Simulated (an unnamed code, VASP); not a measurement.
**Al2O3: VASP beside the unnamed code**

File INCAR:

```
SYSTEM = Al2O3
  PREC = Accurate
  ENCUT = 600
  EDIFF = 1E-6
  ISMEAR = 0
  SIGMA = 0.05
  LREAL = .FALSE.
  LASPH = .TRUE.
  NELM = 120
  ALGO = Normal
  ISIF = 2
  LWAVE = .FALSE.
  LCHARG = .TRUE.
  GGA = PS
  LELF = .TRUE.
  LVHAR = .TRUE.
  NBANDS = 20
  GGA_COMPAT = .FALSE.
```

File KPOINTS:

```
Automatic mesh
0
G
  9 9 9
  0 0 0
```

POSCAR

```
Al2O3
1.0
    1.5606500000      0.9010416976      5.5425666667
   -1.5606500000      0.9010416976      5.5425666667
    0.0000000000     -1.8020833952      5.5425666667
Al O
2 3
Direct
    0.8070662345      0.8070662345      0.8070662345
    0.3067220637      0.3067220637      0.3067220637
    0.9717869623      0.9717869623      0.9717869623
    0.4178883852      0.4178883852      0.4178883852
    0.1935353343      0.1935353343      0.1935353343
```

Input for the unnamed code:

```yaml
crystal:
  lattice:
    - [1.56065, 0.9010416976, 5.5425666667]
    - [-1.56065, 0.9010416976, 5.5425666667]
    - [0.0, -1.8020833952, 5.5425666667]
  atoms:
    - { symbol: Al, position: [0.8070662345, 0.8070662345, 0.8070662345] }
    - { symbol: Al, position: [0.3067220637, 0.3067220637, 0.3067220637] }
    - { symbol: O, position: [0.9717869623, 0.9717869623, 0.9717869623] }
    - { symbol: O, position: [0.4178883852, 0.4178883852, 0.4178883852] }
    - { symbol: O, position: [0.1935353343, 0.1935353343, 0.1935353343] }
basis:
  ecutwfc: 520.0
kpoints:
  mp_grid: { grid: [9, 9, 9] }
hamiltonian:
  xc: pbesol
  pseudopotentials: { kind: paw, paw: { folder: soft_1 } }
scf:
  occupations: { method: gaussian, width: 0.05 }
output:
  forces: true
  stress: true
  eigenvalues: true
  write_density: true
  write_potential: true
  elf: true
  volumetric_format: npy
```

Alike in both runs: task single point; functional PBEsol; k mesh 9 × 9 × 9; occupations gaussian, width 0.05 eV; no spin polarisation.

|  | VASP | unnamed code |
| --- | --- | --- |
| version | VASP 6.6.1 | unnamed code |
| potentials or method | VASP PAW PBE potentials, release 64 (Al, O), cutoff 600 eV | scalar-relativistic, plane waves, PAW |
| valence electrons in the cell | 24 | 24 |

The unnamed code gave:

| Quantity | Value |
| --- | --- |
| gap on the k mesh at the Fermi level (eV) | 3.55 |
| least direct gap on the mesh (eV) | 3.55 |
| pressure (GPa) | -6.6 |
| traceless stress, the component that is largest in VASP (GPa) | 15.81 |
| rms of the force components (eV/Å) | 0.212 |

Question: Estimate VASP's values.

Answer: gap on the k mesh at the Fermi level (eV): 3.56; least direct gap on the mesh (eV): 3.56; pressure (GPa): -6.7; traceless stress, the component that is largest in VASP (GPa): 15.88; rms of the force components (eV/Å): 0.216.

VASP's potentials were made for PBE, not for PBEsol, and the unnamed code warns of the same on its side. Atom by atom the forces differ by 0.004 eV/Å (rms over components).

Cost of the runs:

- unnamed code: 5.8 s of wall time on 1 thread of an Intel Xeon 6975P-C (Granite Rapids), started by `dft run input.yaml --threads 1 --pin off --max-ram 2048MiB --backend cpu --events-out ev --progress --plain --runs-dir out`.

Each time is that of a single run on a shared host, so it is rough. A time includes anything else that the run computed. The unnamed code was a development build. These times show the scale of the cost.
